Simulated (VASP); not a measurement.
# LiPb in VASP: further runs

Runs on LiPb. Level: LDA. Tasks: single point, relaxation of cell and atoms.

All numbers are computed with VASP 6.6.1; they aren't measurements. Logs are shortened: lines on timing, memory, paths and dates and some standing lists are left out, and cuts for length are marked.

## (1) The cell of the first run

Symmetry: Pm-3m, No. 221, cubic system. The conventional cell has a = 3.466 Å, b = 3.466 Å, c = 3.466 Å, α = 90.00°, β = 90.00°, γ = 90.00°. Within 4.0 Å of Li (site symmetry m-3m) lie 8 Pb at 3.00 Å and 6 Li at 3.47 Å. Pb (site symmetry m-3m) has 8 Li at 3.00 Å and 6 Pb at 3.47 Å within 4.0 Å.

## (2) Single point, LDA

Input file INCAR:

```
SYSTEM = LiPb
ALGO = Normal
EDIFF = 1E-6
ENCUT = 520
GGA = CA
ISIF = 2
ISMEAR = -1
LASPH = .True.
LCHARG = .False.
LREAL = .False.
LWAVE = .False.
NBANDS = 16
NELM = 100
PREC = Accurate
SIGMA = 0.15
```

Input file KPOINTS:

```
k-points
0
Gamma
  12 12 12
  0 0 0
```

Input file POSCAR:

```
LiPb
1.0
    2.4506152354      1.4148633658      2.0009949916
   -2.4506152354      1.4148633658      2.0009949916
    0.0000000000     -2.8297267318      2.0009949916
Li Pb
1 1
Direct
    0.5000000000      0.5000000000      0.5000000000
    0.0000000000      0.0000000000      0.0000000000
```

Potentials or basis: VASP PAW LDA potentials, release 64 (Li_sv, Pb_d).

Launch:

```bash
$ cat potpaw_LDA.64/Li_sv/POTCAR potpaw_LDA.64/Pb_d/POTCAR > POTCAR
$ mpirun -np 1 vasp_std > vasp.out
```

OUTCAR:

```text
SYSTEM = LiPb
   EDIFF = 1E-6
   ENCUT = 520
   GGA = CA
   ISIF = 2
   ISMEAR = -1
   LASPH = .True.
   LREAL = .False.
   NELM = 100
   PREC = Accurate

 ion  position               nearest neighbor table
   1  0.500  0.500  0.500-   2 3.00   2 3.00   2 3.00   2 3.00   2 3.00   2 3.00   2 3.00   2 3.00

   2  0.000  0.000  0.000-   1 3.00   1 3.00   1 3.00   1 3.00   1 3.00   1 3.00   1 3.00   1 3.00

  LATTYP: Found a trigonal (rhomboedric) cell.
 ALAT       =     3.4657371990
 COS(alpha) =     0.0000253318

  Lattice vectors:

 A1 = (   2.4506152354,   1.4148633658,   2.0009949916)
 A2 = (  -2.4506152354,   1.4148633658,   2.0009949916)
 A3 = (   0.0000000000,  -2.8297267318,   2.0009949916)

Analysis of symmetry for initial positions (statically):
=====================================================================
 Subroutine PRICEL returns:
 Original cell was already a primitive cell.

 Routine SETGRP: Setting up the symmetry group for a
 trigonal (rhombohedral) supercell.

 Subroutine GETGRP returns: Found 12 space group operations
 (whereof 12 operations were pure point group operations)
 out of a pool of 12 trial point group operations.

The static configuration has the point symmetry D_3d.

Analysis of symmetry for dynamics (positions and initial velocities):
=====================================================================
 Subroutine PRICEL returns:
 Original cell was already a primitive cell.

 Routine SETGRP: Setting up the symmetry group for a
 trigonal (rhombohedral) supercell.

 Subroutine GETGRP returns: Found 12 space group operations
 (whereof 12 operations were pure point group operations)
 out of a pool of 12 trial point group operations.

The dynamic configuration has the point symmetry D_3d.

 Subroutine INISYM returns: Found 12 space group operations
 (whereof 12 operations are pure point group operations),
 and found     1 'primitive' translations

----------------------------------------------------------------------------------------

                                     Primitive cell

  volume of cell :      41.6281

  direct lattice vectors                    reciprocal lattice vectors
     2.450615235  1.414863366  2.000994992     0.204030397  0.117797005  0.166583792
    -2.450615235  1.414863366  2.000994992    -0.204030397  0.117797005  0.166583792
     0.000000000 -2.829726732  2.000994992     0.000000000 -0.235594010  0.166583792

  length of vectors
     3.465737199  3.465737199  3.465737199     0.288538900  0.288538900  0.288538900

  position of ions in fractional coordinates (direct lattice)
     0.500000000  0.500000000  0.500000000
     0.000000000  0.000000000  0.000000000

  ion indices of the primitive-cell ions
   primitive index   ion index
                 1           1
                 2           2

----------------------------------------------------------------------------------------

 KPOINTS: k-points

Automatic generation of k-mesh.
 Grid dimensions read from file:
 generate k-points for:   12   12   12

 Generating k-lattice:

  Cartesian coordinates                     Fractional coordinates (reciprocal lattice)
     0.017002533  0.009816417  0.013881983     0.083333333  0.000000000  0.000000000
    -0.017002533  0.009816417  0.013881983     0.000000000  0.083333333  0.000000000
     0.000000000 -0.019632834  0.013881983     0.000000000  0.000000000  0.083333333

  Length of vectors
     0.024044908  0.024044908  0.024044908

  Shift w.r.t. Gamma in fractional coordinates (k-lattice)
     0.000000000  0.000000000  0.000000000

 Subroutine IBZKPT returns following result:
 ===========================================

 Found    189 irreducible k-points:

 Following reciprocal coordinates:
            Coordinates               Weight
  0.000000  0.000000  0.000000      1.000000
  0.083333  0.000000  0.000000      6.000000
  0.166667  0.000000  0.000000      6.000000
  0.250000  0.000000  0.000000      6.000000
  0.333333  0.000000  0.000000      6.000000
  0.416667  0.000000  0.000000      6.000000
[... 16 lines left out ...]
  0.500000  0.166667  0.000000     12.000000
 -0.416667  0.166667  0.000000     12.000000
 [... further k-points ...]
   k-points           NKPTS =    189   k-points in BZ     NKDIM =    189   number of bands    NBANDS=     16
   number of dos      NEDOS =    301   number of ions     NIONS =      2
   total plane-waves  NPLWV =  21952
   dimension x,y,z NGX =    28 NGY =   28 NGZ =   28
   dimension x,y,z NGXF=    56 NGYF=   56 NGZF=   56
   ions per type =               1   1
   NGX,Y,Z   is equivalent  to a cutoff of  13.43, 13.43, 13.43 a.u.
   NGXF,Y,Z  is equivalent  to a cutoff of  26.86, 26.86, 26.86 a.u.
 SYSTEM =  LiPb
   PREC   = accura    normal or accurate (medium, high low for compatibility)
   ISTART =      0    job   : 0-new  1-cont  2-samecut
   ICHARG =      2    charge: 1-file 2-atom 10-const
   ISPIN  =      1    spin polarized calculation?
   LNONCOLLINEAR =      F non collinear calculations
   LSORBIT =      F    spin-orbit coupling
   LASPH  =      T    aspherical Exc in radial PAW
   ENCUT  =  520.0 eV  38.22 Ry    6.18 a.u.   6.44  6.44  6.44*2*pi/ulx,y,z
   NELM   =    100;   NELMIN=  2; NELMDL= -5     # of ELM steps
   EDIFF  = 0.1E-05   stopping-criterion for ELM
   LREAL  =      F    real-space projection
   EDIFFG = 0.1E-04   stopping-criterion for IOM
   NSW    =      0    number of steps for IOM
   IBRION =     -1    ionic relax: 0-MD 1-quasi-New 2-CG
   NFREE  =      0    steps in history (QN), initial steepest desc. (CG)
   ISIF   =      2    stress and relaxation
   ISYM   =      2    0-nonsym 1-usesym 2-fastsym
   POTIM  = 0.5000    time-step for ionic-motion
   TEBEG  =    0.0;   TEEND  =   0.0 temperature during run
   PSTRESS=    0.0 pullay stress
   NELECT =      17.0000    total number of electrons
   NUPDOWN=      -1.0000    fix difference up-down
   EMIN   =  10.00;   EMAX   =-10.00  energy-range for DOS
   EFERMI =   0.00;   METHOD = LEGACY
   ISMEAR =    -1;   SIGMA  =   0.15  broadening in eV -4-tet -1-fermi 0-gaus
   EFERMI_NEDOS =   21; number of points for ismear=-14 and -15
   IALGO  =     38    algorithm
   IMIX   =      4    mixing-type and parameters
     AMIX     =   0.40;   BMIX     =  1.00
     AMIX_MAG =   1.60;   BMIX_MAG =  1.00
  volume/ion in A,a.u.               =      20.81       140.46
  Fermi-wavevector in a.u.,A,eV,Ry     =   1.214588  2.295238 20.071628  1.475223
  Thomas-Fermi vector in A             =   2.350002
   LORBIT       =      0    0 simple, 1 ext, 2 COOP (PROOUT), +10 PAW based schemes
   GGA     = CA    functional components
   LHFCALC =     F    Hartree Fock is set to
   AEXX    =    0.0000 exact exchange contribution
   IVDW    =     0    specifies the selected vdW correction
   LEPSILON=     F    determine dielectric tensor
   LRPA    =     F    only Hartree local field effects (RPA)
 non-spin polarized calculation
  energy-cutoff  :      520.00
  volume of cell :       41.63
 maximum number of plane-waves:      1141
 NGX is ok and might be reduce to    28

 number of electron      17.0000004 magnetization

 Free energy of the ion-electron system (eV)
  ---------------------------------------------------
  ext. energy  EPLUGINS =         0.00000000
  ---------------------------------------------------
  free energy    TOTEN  =        -6.97865639 eV

  energy without entropy =       -6.92367312  energy(sigma->0) =       -6.95116475

 E-fermi :   5.9730     XC(G=0):  -9.9605

 val. band max:        5.9395612550   @ k =   0.1667   0.0000   0.0000
 cond. band min:       5.9898762048   @ k =   0.5000   0.2500   0.0000
 fundamental gap:      0.0503149498
 Fermi energy:         5.9729505686

 k-point     1 :       0.0000    0.0000    0.0000
  band No.  band energies     occupation
      1     -39.7466      2.00000
      2     -10.9747      2.00000
      3     -10.9747      2.00000
      4     -10.6732      2.00000
      5     -10.6732      2.00000
      6     -10.6732      2.00000
[... 8 lines left out ...]
     15      19.1636      0.00000
     16      19.1636      0.00000

 k-point     2 :       0.0833    0.0000    0.0000
  band No.  band energies     occupation
      1     -39.7464      2.00000
      2     -10.9735      2.00000
      3     -10.9571      2.00000
      4     -10.6796      2.00000
      5     -10.6796      2.00000
      6     -10.6726      2.00000
[... 8 lines left out ...]
     15      18.7370      0.00000
     16      18.8705      0.00000

 k-point     3 :       0.1667    0.0000    0.0000
  band No.  band energies     occupation
      1     -39.7461      2.00000
      2     -10.9701      2.00000
      3     -10.9092      2.00000
      4     -10.6972      2.00000
      5     -10.6972      2.00000
      6     -10.6710      2.00000
[... 8 lines left out ...]
     15      17.6225      0.00000
     16      18.2633      0.00000

 k-point     4 :       0.2500    0.0000    0.0000
  band No.  band energies     occupation
      1     -39.7456      2.00000
      2     -10.9655      2.00000
      3     -10.8445      2.00000
      4     -10.7210      2.00000
      5     -10.7210      2.00000
      6     -10.6689      2.00000
[... 8 lines left out ...]
     15      16.6677      0.00000
     16      18.1544      0.00000
[... 324 lines left out ...]
 k-point    22 :       0.4167    0.1667    0.0000
  band No.  band energies     occupation
      1     -39.7444      2.00000
      2     -10.9131      2.00000
      3     -10.7928      2.00000
      4     -10.7586      2.00000
      5     -10.7014      2.00000
      6     -10.6881      2.00000
[... 8 lines left out ...]
     15      17.0046      0.00000
     16      18.5383      0.00000

 k-point    23 :       0.5000    0.1667    0.0000
  band No.  band energies     occupation
      1     -39.7442      2.00000
      2     -10.9116      2.00000
      3     -10.7996      2.00000
      4     -10.7648      2.00000
      5     -10.6874      2.00000
      6     -10.6841      2.00000
[... 8 lines left out ...]
     15      17.4641      0.00000
     16      17.9312      0.00000

 k-point    24 :      -0.4167    0.1667    0.0000
  band No.  band energies     occupation
      1     -39.7444      2.00000
      2     -10.9131      2.00000
      3     -10.7928      2.00000
      4     -10.7586      2.00000
      5     -10.7014      2.00000
      6     -10.6881      2.00000
[... 8 lines left out ...]
     15      17.0050      0.00000
     16      18.5377      0.00000

 [... further k-points ...]
[... 5 lines left out ...]
  --------------------------------------------------------------------------------------
  -------------------------------------------------------------------------------------
  Total        0.0201012      0.0201012      0.0197329      0.0000000     -0.0000000      0.0000000
  in kB        0.7736504      0.7736504      0.7594785      0.0000000     -0.0000000      0.0000000
  external PRESSURE =       0.7689264 kB  Pullay stress =       0.0000000 kB

 VOLUME and BASIS-vectors are now :
 -----------------------------------------------------------------------------
  energy-cutoff  :      520.00
  volume of cell :       41.63
      direct lattice vectors                 reciprocal lattice vectors
     2.450615235  1.414863366  2.000994992     0.204030397  0.117797005  0.166583792
    -2.450615235  1.414863366  2.000994992    -0.204030397  0.117797005  0.166583792
     0.000000000 -2.829726732  2.000994992     0.000000000 -0.235594010  0.166583792

 POSITION                                       TOTAL-FORCE (eV/Angst)
 -----------------------------------------------------------------------------------
      0.00000     -0.00000      3.00149         0.000000      0.000000     -0.000000
      0.00000      0.00000      0.00000         0.000000     -0.000000      0.000000
 -----------------------------------------------------------------------------------
    total drift:                               -0.000000     -0.000000      0.000000

  FREE ENERGIE OF THE ION-ELECTRON SYSTEM (eV)
  ---------------------------------------------------
  free  energy   TOTEN  =        -6.9786563921 eV

  energy  without entropy=       -6.9236731159  energy(sigma->0) =       -6.95116475
```

Wall time 48 s (1 thread of Intel Xeon Platinum 8488C (Sapphire Rapids), shared host); peak memory 0.23 GiB.

What came out:

| Item | Value |
| --- | --- |
| Free energy | -6.9787 eV |
| Band gap on the k mesh | zero (an odd number of electrons rules out a gap without spin polarisation) |

Levels at points of the mesh, in eV from the Fermi level:
```csv
k point,band 6,band 7,band 8,band 9,band 10,band 11,band 12,band 13
"(0.00, 0.00, 0.00)",-16.65,-10.87,2.27,2.27,2.27,6.05,6.68,6.68
"(0.50, 0.00, 0.00)",-16.64,-9.22,-4.21,4.80,4.80,6.30,7.42,7.42
"(0.50, 0.50, 0.00)",-16.50,-7.35,-3.01,-3.00,2.40,6.82,8.44,9.12
"(0.50, 0.50, 0.50)",-16.50,-5.61,-0.70,-0.70,-0.70,2.50,2.50,2.50
```

Caveat: the cutoff is under 1.25 times the usual one of these potentials, so pressure, stress and relaxed cells hold a basis-set (Pulay) error; spin-orbit coupling is left out, which moves the levels of the heavy elements.

## (3) Relaxation of cell and atoms, LDA

Input file INCAR:

```
PREC = Accurate
ENCUT = 600
EDIFF = 1E-6
ISMEAR = -1
SIGMA = 0.15
LREAL = False
LASPH = True
NELM = 80
ALGO = Fast
ISIF = 3
LWAVE = False
LCHARG = False
GGA = CA
IBRION = 2
NSW = 80
EDIFFG = -0.001
```

Input file KPOINTS:

```
regular mesh
0
Gamma
  12 12 12
```

Input file POSCAR:

```
LiPb
1.0
    2.4495665347      1.4142578982      2.0002714105
   -2.4495665347      1.4142578982      2.0002714105
    0.0000000000     -2.8285157964      2.0002714104
Li Pb
1 1
Direct
    0.5000000000      0.5000000000      0.5000000000
    0.0000000000      0.0000000000      0.0000000000
```

Potentials or basis: VASP PAW LDA potentials, release 64 (Li_sv, Pb_d).

Launch:

```bash
$ cat potpaw_LDA.64/Li_sv/POTCAR potpaw_LDA.64/Pb_d/POTCAR > POTCAR
$ mpirun -np 1 vasp_std > vasp.out
```

OUTCAR:

```text
PREC = Accurate
   ENCUT = 600
   EDIFF = 1E-6
   ISMEAR = -1
   LREAL = False
   LASPH = True
   NELM = 80
   ISIF = 3
   GGA = CA
   IBRION = 2
   NSW = 80
   EDIFFG = -0.001

 ion  position               nearest neighbor table
   1  0.500  0.500  0.500-   2 3.00   2 3.00   2 3.00   2 3.00   2 3.00   2 3.00   2 3.00   2 3.00

   2  0.000  0.000  0.000-   1 3.00   1 3.00   1 3.00   1 3.00   1 3.00   1 3.00   1 3.00   1 3.00

  LATTYP: Found a trigonal (rhomboedric) cell.
 ALAT       =     3.4643307184
 COS(alpha) =     0.0000695667

  Lattice vectors:

 A1 = (   2.4495665347,   1.4142578982,   2.0002714105)
 A2 = (  -2.4495665347,   1.4142578982,   2.0002714105)
 A3 = (   0.0000000000,  -2.8285157964,   2.0002714104)

Analysis of symmetry for initial positions (statically):
=====================================================================
[... 405 lines left out ...]

 k-point     1 :       0.0000    0.0000    0.0000
  band No.  band energies     occupation
      1     -39.7484      2.00000
      2     -10.9787      2.00000
      3     -10.9787      2.00000
      4     -10.6778      2.00000
      5     -10.6778      2.00000
      6     -10.6777      2.00000
      7      -4.8954      2.00000
      8       8.2361      0.00000
      9       8.2361      0.00000
     10       8.2366      0.00000
     11      12.0301      0.00000
     12      12.6494      0.00000
[... 331 lines left out ...]
 k-point    24 :      -0.4167    0.1667    0.0000
  band No.  band energies     occupation
      1     -39.7464      2.00000
      2     -10.9173      2.00000
      3     -10.7972      2.00000
      4     -10.7630      2.00000
      5     -10.7059      2.00000
      6     -10.6926      2.00000
      7      -3.1245      2.00000
      8       2.3799      2.00000
      9       7.5119      0.00007
     10      10.7942      0.00000
     11      11.4299      0.00000
     12      13.8071      0.00000

 [... further k-points ...]
[... 5 lines left out ...]
  --------------------------------------------------------------------------------------
  -------------------------------------------------------------------------------------
  Total       -0.0012402     -0.0012402     -0.0018297      0.0000000     -0.0000000      0.0000000
  in kB       -0.0477061     -0.0477061     -0.0703850      0.0000000     -0.0000000      0.0000000
  external PRESSURE =      -0.0552657 kB  Pullay stress =       0.0000000 kB
[... 17 lines left out ...]
  FREE ENERGIE OF THE ION-ELECTRON SYSTEM (eV)
  ---------------------------------------------------
  free  energy   TOTEN  =        -6.9782327107 eV

  energy  without entropy=       -6.9232370360  energy(sigma->0) =       -6.95073487

 reached required accuracy - stopping structural energy minimisation
```

It took 3 min on 1 thread of Intel Xeon Platinum 8488C (Sapphire Rapids), shared host; peak memory 0.24 GiB.

What came out:

* Free energy: -6.9782 eV
* Relaxed volume: 20.82 Å³/atom
* Relaxed cell: a = 3.466 Å, b = 3.466 Å, c = 3.466 Å, α = 90.00°, β = 90.00°, γ = 90.00°
* Space group after relaxing (to 0.1 Å): Pm-3m (No. 221)
* Energy gained by relaxing: 0.0 meV/atom
* Ionic steps: 7
* Pressure after relaxing: 0.0 GPa
* Band gap on the k mesh: zero (an odd number of electrons rules out a gap without spin polarisation)

Final structure:
```xyz
2
Lattice="2.4510 1.4151 2.0014 -2.4510 1.4151 2.0014 0.0000 -2.8302 2.0014" Properties=species:S:1:pos:R:3 pbc="T T T"
Li    0.0000    0.0000    3.0021
Pb    0.0000    0.0000    0.0000
```

Caveat: the cutoff is under 1.25 times the usual one of these potentials, so pressure, stress and relaxed cells hold a basis-set (Pulay) error; spin-orbit coupling is left out, which moves the levels of the heavy elements.

The gap in the log of VASP goes by the Fermi energy; the results here count the filled bands.